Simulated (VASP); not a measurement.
Set up this calculation in VASP 6.6.1, as the native input.

| Item | Value |
| --- | --- |
| Task | single point |
| Functional | r2SCAN |
| Potentials or basis | VASP PAW PBE potentials, release 64 (Fe, Ge_d) |
| Cutoff | 520 eV |
| k mesh | 12 × 12 × 12 |
| Occupations | gaussian, width 0.1 eV |
| Spin | no spin polarisation |
| Dipole correction | no |
| Further INCAR settings | ALGO = Normal; EDIFF = 1e-07; NBANDS = 27 |

Fe3Ge:

```xyz
4
Lattice="3.6605 0.0000 0.0000 0.0000 3.6605 0.0000 0.0000 0.0000 3.6605" Properties=species:S:1:pos:R:3 pbc="T T T"
Fe    0.0000    1.8303    1.8303
Fe    1.8303    1.8303    0.0000
Fe    1.8303    0.0000    1.8303
Ge    0.0000    0.0000    0.0000
```

The input as run:

POSCAR

```
Fe3Ge
1.0
    3.6605005200      0.0000000000      0.0000000000
    0.0000000000      3.6605005200      0.0000000000
    0.0000000000      0.0000000000      3.6605005200
Fe Ge
3 1
Direct
    0.0000000000      0.5000000000      0.5000000000
    0.5000000000      0.5000000000      0.0000000000
    0.5000000000      0.0000000000      0.5000000000
    0.0000000000      0.0000000000      0.0000000000
```

INCAR.step1

```
SYSTEM = Fe3Ge
PREC = Accurate ; ENCUT = 520
ISMEAR = 0 ; SIGMA = 0.1
LREAL = .False. ; LASPH = .True.
NELM = 100 ; NBANDS = 27
GGA = PE ; ALGO = Normal
EDIFF = 1E-4 ; LWAVE = .True.
LCHARG = .False.
```

INCAR.step2

```
SYSTEM = Fe3Ge
PREC = Accurate ; ENCUT = 520
EDIFF = 1E-7 ; ISMEAR = 0
SIGMA = 0.1 ; LREAL = .False.
LASPH = .True. ; NELM = 100
ALGO = Normal ; ISIF = 2
LWAVE = .False. ; LCHARG = .False.
METAGGA = R2SCAN ; LMIXTAU = .True.
NBANDS = 27 ; ISTART = 1
```

KPOINTS

```
regular mesh
0
Gamma
  12 12 12
  0 0 0
```

Potentials or basis: VASP PAW PBE potentials, release 64 (Fe, Ge_d).

The run is started by

```console
$ cat potpaw_PBE.64/Fe/POTCAR potpaw_PBE.64/Ge_d/POTCAR > POTCAR
$ cp INCAR.step1 INCAR
$ mpirun -np 1 vasp_std > vasp.out
$ cp INCAR.step2 INCAR
$ mpirun -np 1 vasp_std > vasp.out
```

Results of the run:

The pressure is -23.2 GPa and the band gap on the k mesh is zero (bands 19 and 20 overlap by 0.50 eV).

Caveat: the cell stands under tension; the PAW data sets were made with another functional, which shifts forces and pressure a little; the run has no spin polarisation.

Wall time 4.6 min on 1 thread of Intel(R) Xeon(R) Platinum 8259CL CPU @ 2.50GHz (Skylake/Cascade Lake) (shared host), peak memory 0.24 GiB.
